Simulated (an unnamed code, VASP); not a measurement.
## CaNiN2: VASP beside the unnamed code

```
Ca Ni N
1.0
     3.81363    0.00000    0.00000
     0.00000    3.50033    0.00000
     0.00000    0.00000    7.30670
Ca Ni N
2 2 4
Cartesian
  0.9534 2.6252 6.2034
  2.8602 0.8751 1.1033
  0.9534 2.6252 3.0250
  2.8602 0.8751 4.2817
  0.9534 0.8751 3.8397
  2.8602 2.6252 3.4670
  0.9534 2.6252 1.1925
  2.8602 0.8751 6.1142
```

Alike in both runs: task single point; functional PBE; k mesh 5 × 5 × 3; occupations fermi-dirac, width 0.0869 eV; no spin polarisation.

|  | VASP | unnamed code |
| --- | --- | --- |
| version | VASP 6.6.1 | unnamed code |
| potentials or method | VASP PAW PBE potentials, release 64 (Ca_sv, Ni, N), cutoff 520 eV | PAW plane waves |
| valence electrons in the cell | 60 | 76 |

The unnamed code gave:

| Quantity | Value |
| --- | --- |
| gap on the k mesh at the Fermi level (eV) | none |
| pressure (GPa) | -0.4 |
| traceless stress, the component that is largest in VASP (GPa) | 4.35 |
| rms of the force components (eV/Å) | 0.316 |

Task: What did VASP give for the same quantities?

Result: gap on the k mesh at the Fermi level (eV): none; pressure (GPa): 0.0; traceless stress, the component that is largest in VASP (GPa): 4.38; rms of the force components (eV/Å): 0.325.

Atom by atom the forces differ by 0.016 eV/Å (rms over components). A gap of «none» marks a metal or a gap that the smearing closes. With one functional, cell and mesh, what is left measures potentials, basis and numerics. VASP's potentials hold 60 valence electrons a cell and the unnamed code's 76, so a difference there can come from the potentials and not from the codes.
